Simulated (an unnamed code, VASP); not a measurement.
## CO2: VASP beside the unnamed code

Contents of INCAR:

```
  PREC = Accurate
  ENCUT = 520
  EDIFF = 1E-6
  ISMEAR = 0
  SIGMA = 0.02
  LREAL = False
  LASPH = True
  NELM = 100
  ALGO = Normal
  ISIF = 2
  LWAVE = False
  LCHARG = False
  GGA = PE
  IVDW = 12
  NBANDS = 25
```

File KPOINTS:

```
Automatic mesh
0
Gamma
  6 6 6
```

File POSCAR:

```
CO2
1.0
    4.4266926920      0.0000000000      0.0000000000
    0.0000000000      4.4266926920      0.0000000000
    0.0000000000      0.0000000000      4.8089813793
C O
2 4
Direct
    0.5000000000      0.5000000000      0.5000000000
    0.0000000000      0.0000000000      0.0000000000
    0.3132525035      0.6867474965      0.5000000000
    0.6867474965      0.3132525035      0.5000000000
    0.1867474965      0.1867474965      0.0000000000
    0.8132525035      0.8132525035      0.0000000000
```

Input for the unnamed code:

```yaml
crystal:
  lattice:
    - [4.426692692, 0.0, 0.0]
    - [0.0, 4.426692692, 0.0]
    - [0.0, 0.0, 4.8089813793]
  atoms:
    - { symbol: C, position: [0.5, 0.5, 0.5] }
    - { symbol: C, position: [0.0, 0.0, 0.0] }
    - { symbol: O, position: [0.3132525035, 0.6867474965, 0.5] }
    - { symbol: O, position: [0.6867474965, 0.3132525035, 0.5] }
    - { symbol: O, position: [0.1867474965, 0.1867474965, 0.0] }
    - { symbol: O, position: [0.8132525035, 0.8132525035, 0.0] }
basis:
  ecutwfc: 420
kpoints:
  mp_grid: { grid: [6, 6, 6] }
  band_path: { path: [VBM, CBM], npoints: 2 }
hamiltonian:
  xc: pbe
  dispersion: d3bj
scf:
  occupations: { method: gaussian, width: 0.02 }
output:
  forces: false
  stress: false
  eigenvalues: true
checkpoint:
  read: start.run
  write: ck
  compress: false
  write_wavefunctions: false
  write_every: 100000
```

Alike in both runs: task single point; functional PBE; dispersion D3(BJ); k mesh 6 × 6 × 6; occupations gaussian, width 0.02 eV; no spin polarisation.

```csv
,VASP,unnamed code
version,VASP 6.6.1,unnamed code
potentials or method,"VASP PAW PBE potentials, release 64 (C, O)","scalar-relativistic, plane waves, PAW"
plane-wave cutoff (eV),520,420
valence electrons in the cell,32,32
```

```csv
,VASP,unnamed code,unnamed code less VASP
gap on the k mesh at the Fermi level (eV),6.53,6.55,+0.018
least direct gap on the mesh (eV),6.87,6.89,+0.017
```

Noted on VASP's run: the standard files for N, O and F lose accuracy on very short bonds.
